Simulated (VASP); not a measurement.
# Ru (P6_3/mmc) in VASP: a series of runs

The runs below take Ru through single point, with LDA.

Everything below comes from runs of VASP 6.6.1. Logs are shortened: lines on timing, memory, paths and dates and some standing lists are left out, and cuts for length are marked.

## Step 1: The cell of the first run

It takes space group P6_3/mmc (No. 194, hexagonal). The conventional cell has a = 2.244 Å, b = 2.244 Å, c = 3.603 Å, α = 90.00°, β = 90.00°, γ = 120.00°. Within 2.9 Å of Ru (site symmetry -6m2) lie 12 Ru at 2.22 to 2.24 Å.

## Step 2: Single point, LDA

INCAR reads:

```
PREC = Accurate ; ENCUT = 560
EDIFF = 1E-6 ; ISMEAR = -1
SIGMA = 0.08 ; LREAL = F
LASPH = T ; NELM = 120
ALGO = Normal ; ISIF = 2
LWAVE = F ; LCHARG = F
NBANDS = 23 ; GGA_COMPAT = F
```

KPOINTS reads:

```
regular mesh
0
Gamma
  18 18 10
```

POSCAR reads:

```
Ru
1.0
    2.2436862278      0.0000000000      0.0000000000
   -1.1218431139      1.9430892714      0.0000000000
    0.0000000000      0.0000000000      3.6026698590
Ru
2
Direct
    0.3333333333      0.6666666667      0.2500000000
    0.6666666667      0.3333333333      0.7500000000
```

Potentials or basis: VASP PAW LDA potentials, release 64 (Ru_sv).

Started as:

```sh
$ cat potpaw_LDA.64/Ru_sv/POTCAR > POTCAR
$ mpirun -np 1 vasp_std > vasp.out
```

OUTCAR:

```text
PREC = Accurate
   ENCUT = 560
   EDIFF = 1E-6
   ISMEAR = -1
   LREAL = F
   LASPH = T
   NELM = 120
   ISIF = 2

 ion  position               nearest neighbor table
   1  0.333  0.667  0.250-   2 2.22   2 2.22   2 2.22   2 2.22   2 2.22   2 2.22
   2  0.667  0.333  0.750-   1 2.22   1 2.22   1 2.22   1 2.22   1 2.22   1 2.22

  LATTYP: Found a hexagonal cell.
 ALAT       =     2.2436862278
 C/A-ratio  =     1.6056923710

  Lattice vectors:

 A1 = (   2.2436862278,   0.0000000000,   0.0000000000)
 A2 = (  -1.1218431139,   1.9430892714,   0.0000000000)
 A3 = (   0.0000000000,   0.0000000000,   3.6026698590)

Analysis of symmetry for initial positions (statically):
=====================================================================
 Subroutine PRICEL returns:
 Original cell was already a primitive cell.

 Routine SETGRP: Setting up the symmetry group for a
 hexagonal supercell.

 Subroutine GETGRP returns: Found 24 space group operations
 (whereof 12 operations were pure point group operations)
 out of a pool of 24 trial point group operations.

The static configuration has the point symmetry D_3d.
 The point group associated with its full space group is D_6h.

Analysis of symmetry for dynamics (positions and initial velocities):
=====================================================================
 Subroutine PRICEL returns:
 Original cell was already a primitive cell.

 Routine SETGRP: Setting up the symmetry group for a
 hexagonal supercell.

 Subroutine GETGRP returns: Found 24 space group operations
 (whereof 12 operations were pure point group operations)
 out of a pool of 24 trial point group operations.

The dynamic configuration has the point symmetry D_3d.
 The point group associated with its full space group is D_6h.

 Subroutine INISYM returns: Found 24 space group operations
 (whereof 12 operations are pure point group operations),
 and found     1 'primitive' translations

----------------------------------------------------------------------------------------

                                     Primitive cell

  volume of cell :      15.7065

  direct lattice vectors                    reciprocal lattice vectors
     2.243686228  0.000000000  0.000000000     0.445695119  0.257322197  0.000000000
    -1.121843114  1.943089271  0.000000000     0.000000000  0.514644394  0.000000000
     0.000000000  0.000000000  3.602669859     0.000000000  0.000000000  0.277571923

  length of vectors
     2.243686228  2.243686228  3.602669859     0.514644394  0.514644394  0.277571923

  position of ions in fractional coordinates (direct lattice)
     0.333333333  0.666666667  0.250000000
     0.666666667  0.333333333  0.750000000

  ion indices of the primitive-cell ions
   primitive index   ion index
                 1           1
                 2           2

----------------------------------------------------------------------------------------

 KPOINTS: regular mesh

Automatic generation of k-mesh.
 Grid dimensions read from file:
 generate k-points for:   18   18   10

 Generating k-lattice:

  Cartesian coordinates                     Fractional coordinates (reciprocal lattice)
     0.024760840  0.014295678  0.000000000     0.055555556 -0.000000000  0.000000000
     0.000000000  0.028591355  0.000000000     0.000000000  0.055555556  0.000000000
     0.000000000  0.000000000  0.027757192     0.000000000  0.000000000  0.100000000

  Length of vectors
     0.028591355  0.028591355  0.027757192

  Shift w.r.t. Gamma in fractional coordinates (k-lattice)
     0.000000000  0.000000000  0.000000000

 Subroutine IBZKPT returns following result:
 ===========================================

 Found    222 irreducible k-points:

 Following reciprocal coordinates:
            Coordinates               Weight
  0.000000  0.000000  0.000000      1.000000
  0.055556  0.000000  0.000000      6.000000
  0.111111  0.000000  0.000000      6.000000
  0.166667  0.000000  0.000000      6.000000
  0.222222  0.000000  0.000000      6.000000
  0.277778  0.000000  0.000000      6.000000
[... 16 lines left out ...]
  0.333333  0.111111  0.000000     12.000000
  0.388889  0.111111  0.000000     12.000000
 [... further k-points ...]
   k-points           NKPTS =    222   k-points in BZ     NKDIM =    222   number of bands    NBANDS=     23
   number of dos      NEDOS =    301   number of ions     NIONS =      2
   total plane-waves  NPLWV =   9072
   dimension x,y,z NGX =    18 NGY =   18 NGZ =   28
   dimension x,y,z NGXF=    36 NGYF=   36 NGZF=   56
   ions per type =               2
   NGX,Y,Z   is equivalent  to a cutoff of  13.34, 13.34, 12.92 a.u.
   NGXF,Y,Z  is equivalent  to a cutoff of  26.67, 26.67, 25.84 a.u.
 SYSTEM =  unknown system
   PREC   = accura    normal or accurate (medium, high low for compatibility)
   ISTART =      0    job   : 0-new  1-cont  2-samecut
   ICHARG =      2    charge: 1-file 2-atom 10-const
   ISPIN  =      1    spin polarized calculation?
   LNONCOLLINEAR =      F non collinear calculations
   LSORBIT =      F    spin-orbit coupling
   LASPH  =      T    aspherical Exc in radial PAW
   ENCUT  =  560.0 eV  41.16 Ry    6.42 a.u.   4.33  4.33  6.95*2*pi/ulx,y,z
   NELM   =    120;   NELMIN=  2; NELMDL= -5     # of ELM steps
   EDIFF  = 0.1E-05   stopping-criterion for ELM
   LREAL  =      F    real-space projection
   EDIFFG = 0.1E-04   stopping-criterion for IOM
   NSW    =      0    number of steps for IOM
   IBRION =     -1    ionic relax: 0-MD 1-quasi-New 2-CG
   NFREE  =      0    steps in history (QN), initial steepest desc. (CG)
   ISIF   =      2    stress and relaxation
   ISYM   =      2    0-nonsym 1-usesym 2-fastsym
   POTIM  = 0.5000    time-step for ionic-motion
   TEBEG  =    0.0;   TEEND  =   0.0 temperature during run
   PSTRESS=    0.0 pullay stress
   NELECT =      32.0000    total number of electrons
   NUPDOWN=      -1.0000    fix difference up-down
   EMIN   =  10.00;   EMAX   =-10.00  energy-range for DOS
   EFERMI =   0.00;   METHOD = LEGACY
   ISMEAR =    -1;   SIGMA  =   0.08  broadening in eV -4-tet -1-fermi 0-gaus
   EFERMI_NEDOS =   21; number of points for ismear=-14 and -15
   IALGO  =     38    algorithm
   IMIX   =      4    mixing-type and parameters
     AMIX     =   0.40;   BMIX     =  1.00
     AMIX_MAG =   1.60;   BMIX_MAG =  1.00
  volume/ion in A,a.u.               =       7.85        53.00
  Fermi-wavevector in a.u.,A,eV,Ry     =   2.075384  3.921906 58.603245  4.307217
  Thomas-Fermi vector in A             =   3.071872
   LORBIT       =      0    0 simple, 1 ext, 2 COOP (PROOUT), +10 PAW based schemes
   GGA     = CA    functional components
   LHFCALC =     F    Hartree Fock is set to
   AEXX    =    0.0000 exact exchange contribution
   IVDW    =     0    specifies the selected vdW correction
   LEPSILON=     F    determine dielectric tensor
   LRPA    =     F    only Hartree local field effects (RPA)
 non-spin polarized calculation
  energy-cutoff  :      560.00
  volume of cell :       15.71
 maximum number of plane-waves:       494
 NGX is ok and might be reduce to    18

 number of electron      32.0000002 magnetization

 Free energy of the ion-electron system (eV)
  ---------------------------------------------------
  ext. energy  EPLUGINS =         0.00000000
  ---------------------------------------------------
  free energy    TOTEN  =        -9.09631180 eV

  energy without entropy =       -9.08249533  energy(sigma->0) =       -9.08940356

 E-fermi :  29.5939     XC(G=0): -18.2074

 val. band max:       29.5754143791   @ k =   0.0556   0.0556   0.4000
 cond. band min:      29.5969334380   @ k =   0.0000   0.0000   0.3000
 fundamental gap:      0.0215190589
 Fermi energy:        29.5938947356

 k-point     1 :       0.0000    0.0000    0.0000
  band No.  band energies     occupation
      1     -45.8753      2.00000
      2     -44.2812      2.00000
      3     -18.3444      2.00000
      4     -13.4857      2.00000
      5     -13.4857      2.00000
      6     -12.7303      2.00000
[... 15 lines left out ...]
     22      45.5448      0.00000
     23      45.5797      0.00000

 k-point     2 :       0.0556    0.0000    0.0000
  band No.  band energies     occupation
      1     -45.8395      2.00000
      2     -44.2637      2.00000
      3     -18.2946      2.00000
      4     -13.6294      2.00000
      5     -13.5314      2.00000
      6     -12.8677      2.00000
[... 15 lines left out ...]
     22      45.8888      0.00000
     23      45.9250      0.00000

 k-point     3 :       0.1111    0.0000    0.0000
  band No.  band energies     occupation
      1     -45.7347      2.00000
      2     -44.2137      2.00000
      3     -18.1474      2.00000
      4     -14.0362      2.00000
      5     -13.6584      2.00000
      6     -13.2548      2.00000
[... 15 lines left out ...]
     22      46.7044      0.00000
     23      46.8538      0.00000

 k-point     4 :       0.1667    0.0000    0.0000
  band No.  band energies     occupation
      1     -45.5689      2.00000
      2     -44.1391      2.00000
      3     -17.9097      2.00000
      4     -14.6413      2.00000
      5     -13.8424      2.00000
      6     -13.8266      2.00000
[... 15 lines left out ...]
     22      47.4530      0.00000
     23      47.5858      0.00000

 k-point     5 :       0.2222    0.0000    0.0000
  band No.  band energies     occupation
      1     -45.3554      2.00000
      2     -44.0523      2.00000
      3     -17.5932      2.00000
      4     -15.3564      2.00000
      5     -14.4986      2.00000
      6     -14.0550      2.00000
[... 434 lines left out ...]
 k-point    22 :       0.2778    0.1111    0.0000
  band No.  band energies     occupation
      1     -44.7945      2.00000
      2     -43.8884      2.00000
      3     -16.6858      2.00000
      4     -16.6709      2.00000
      5     -15.9445      2.00000
      6     -14.6064      2.00000
[... 15 lines left out ...]
     22      47.2827      0.00000
     23      48.6362      0.00000

 k-point    23 :       0.3333    0.1111    0.0000
  band No.  band energies     occupation
      1     -44.5738      2.00000
      2     -43.8624      2.00000
      3     -17.1666      2.00000
      4     -16.2957      2.00000
      5     -16.2811      2.00000
      6     -14.8520      2.00000
[... 15 lines left out ...]
     22      46.7959      0.00000
     23      47.8922      0.00000

 k-point    24 :       0.3889    0.1111    0.0000
  band No.  band energies     occupation
      1     -44.4069      2.00000
      2     -43.8660      2.00000
      3     -17.4850      2.00000
      4     -16.5246      2.00000
      5     -15.9449      2.00000
      6     -15.0071      2.00000
[... 15 lines left out ...]
     22      46.4079      0.00000
     23      46.8914      0.00000

 [... further k-points ...]
[... 5 lines left out ...]
  --------------------------------------------------------------------------------------
  -------------------------------------------------------------------------------------
  Total       58.0812727     58.0812727     58.1224891     -0.0000000     -0.0000000      0.0000000
  in kB     5924.7136442   5924.7136442   5928.9180137     -0.0000000     -0.0000000      0.0000000
  external PRESSURE =    5926.1151007 kB  Pullay stress =       0.0000000 kB

 VOLUME and BASIS-vectors are now :
 -----------------------------------------------------------------------------
  energy-cutoff  :      560.00
  volume of cell :       15.71
      direct lattice vectors                 reciprocal lattice vectors
     2.243686228  0.000000000  0.000000000     0.445695119  0.257322197  0.000000000
    -1.121843114  1.943089271  0.000000000     0.000000000  0.514644394  0.000000000
     0.000000000  0.000000000  3.602669859     0.000000000  0.000000000  0.277571923

 POSITION                                       TOTAL-FORCE (eV/Angst)
 -----------------------------------------------------------------------------------
     -0.00000      1.29539      0.90067        -0.000000      0.000000      0.000000
      1.12184      0.64770      2.70200         0.000000     -0.000000      0.000000
 -----------------------------------------------------------------------------------
    total drift:                               -0.000000      0.000000     -0.000000

  FREE ENERGIE OF THE ION-ELECTRON SYSTEM (eV)
  ---------------------------------------------------
  free  energy   TOTEN  =        -9.0963117977 eV

  energy  without entropy=       -9.0824953272  energy(sigma->0) =       -9.08940356
```

It took 59 s on 1 thread of Intel Xeon Platinum 8375C at 2.90GHz (Ice Lake), shared host; peak memory 0.17 GiB.

What came out:

```yaml
Free_energy: -9.0963 eV
Pressure: 592.6 GPa
Band_gap_on_the_k_mesh: zero (bands 16 and 17 overlap by 7.37 eV)
```

Caveat: the cell stands under pressure.

## Step 3: Single point, LDA (8.90 Å³/atom)

This run uses another cell than the first one, of 8.90 Å³/atom.

INCAR reads:

```
PREC = Accurate
ENCUT = 560
EDIFF = 1E-6
ISMEAR = -1
SIGMA = 0.08
LREAL = False
LASPH = True
NELM = 120
ALGO = Normal
ISIF = 2
LWAVE = False
LCHARG = True
LELF = True
LVHAR = True
NBANDS = 23
GGA_COMPAT = False
```

KPOINTS is that of step 2.

POSCAR reads:

```
Ru
1.0
    2.3418379194      0.0000000000      0.0000000000
   -1.1709189597      2.0280911298      0.0000000000
    0.0000000000      0.0000000000      3.7479406495
Ru
2
Direct
    0.3333333333      0.6666666667      0.2500000000
    0.6666666667      0.3333333333      0.7500000000
```

Potentials or basis: VASP PAW LDA potentials, release 64 (Ru_sv).

Started as:

```sh
$ cat potpaw_LDA.64/Ru_sv/POTCAR > POTCAR
$ mpirun -np 1 vasp_std > vasp.out
```

Run time: 45 s. Hardware: 1 thread of AMD EPYC 7R13 (Zen 3), shared host; peak memory 0.15 GiB.

It converged, with:

| Quantity | Value |
| --- | --- |
| Free energy | -15.0712 eV |
| Pressure | 342.4 GPa |
| Band gap on the k mesh | zero (bands 16 and 17 overlap by 6.05 eV) |

Levels at points of the mesh, in eV from the Fermi level:
```tsv
k point	band 14	band 15	band 16	band 17	band 18	band 19
(0.00, 0.00, 0.00)	-3.67	-3.67	-2.53	-2.53	2.02	2.02
(0.50, 0.00, 0.00)	-2.59	-2.01	2.93	3.70	3.73	7.48
(0.00, 0.00, 0.50)	-5.17	-3.77	-3.77	1.04	1.04	1.04
(0.50, 0.00, 0.50)	-2.02	1.12	1.12	3.40	3.40	6.09
```

Caveat: the cell stands under pressure.

## Step 4: Single point, LDA

This run uses another cell than the first one, of 6.81 Å³/atom.

INCAR reads:

```
SYSTEM = Ru
ALGO = Normal
EDIFF = 1E-6
ENCUT = 560
GGA = CA
GGA_COMPAT = .False.
ISIF = 2
ISMEAR = -1
LASPH = .True.
LCHARG = .False.
LREAL = .False.
LWAVE = .False.
NBANDS = 23
NELM = 120
PREC = Accurate
SIGMA = 0.08
```

KPOINTS reads:

```
k-points
0
Gamma
  18 18 10
  0 0 0
```

POSCAR reads:

```
Ru
1.0
    2.1372296116      0.0000000000      0.0000000000
   -1.0686148058      1.8508951374      0.0000000000
    0.0000000000      0.0000000000      3.4411090689
Ru
2
Direct
    0.3333333333      0.6666666667      0.2500000000
    0.6666666667      0.3333333333      0.7500000000
```

Started as:

```sh
$ cat potpaw_LDA.64/Ru_sv/POTCAR > POTCAR
$ mpirun -np 1 vasp_std > vasp.out
```

It took 32 s on 1 thread of Intel Xeon Platinum 8488C (Sapphire Rapids), shared host; peak memory 0.16 GiB.

The run converged, but its numbers aren't listed here, since they failed a check.

Caveat: the cell stands under pressure.

The gap in the log of VASP goes by the Fermi energy; the results here count the filled bands.